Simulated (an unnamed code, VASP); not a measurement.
**BeN: VASP beside the unnamed code**

```
Be N
1.0
     3.49825    0.00000    0.00000
    -1.74913    3.02958    0.00000
     0.00000    0.00000    6.90865
Be N
4 4
Direct
  0.33333 0.66667 0.26268
  0.66667 0.33333 0.26268
  0.66667 0.33333 0.73732
  0.33333 0.66667 0.73732
  0.33333 0.66667 0.50000
  0.66667 0.33333 0.50000
  0.33333 0.66667 0.00000
  0.66667 0.33333 0.00000
```

Alike in both runs: task relaxation of cell and atoms; functional PBE; k mesh 6 × 6 × 4; occupations gaussian, width 0.1 eV; no spin polarisation.

```csv
,VASP,unnamed code
version,VASP 6.6.1,unnamed code
potentials or method,"VASP PAW PBE potentials, release 64 (Be, N_h), cutoff 910 eV","scalar-relativistic, plane waves, PAW"
valence electrons in the cell,28,28
```

VASP gave:

| Quantity | Value |
| --- | --- |
| gap on the k mesh at the Fermi level, each at its own relaxed structure (eV) | none |
| relaxed volume (Å³/atom) | 12.31 |
| relaxed cell length with the largest relative difference (Å) | 4.342 |

Task: Which values does the unnamed code return?

Result: gap on the k mesh at the Fermi level, each at its own relaxed structure (eV): none; relaxed volume (Å³/atom): 14.40; relaxed cell length with the largest relative difference (Å): 4.689.

A gap of «none» marks a metal or a gap that the smearing closes. One of these differences is far larger than is usual between the two programs; its cause wasn't traced.

Noted on VASP's run: the cutoff is short for stress, so the pressure is rough; the volume moved by over 15 %.

How long it took:

- unnamed code: 30 s of wall time on 1 thread of an Intel Xeon Platinum 8375C (Ice Lake), started by `dft run input.yaml --threads 1 --pin off --max-ram 2048MiB --backend cpu --events-out ev --progress --plain --runs-dir out`.

Each time is that of a single run on a shared host, so it is rough. The unnamed code's time covers its whole relaxation, of 16 steps. The unnamed code was a development build. These times show the scale of the cost.
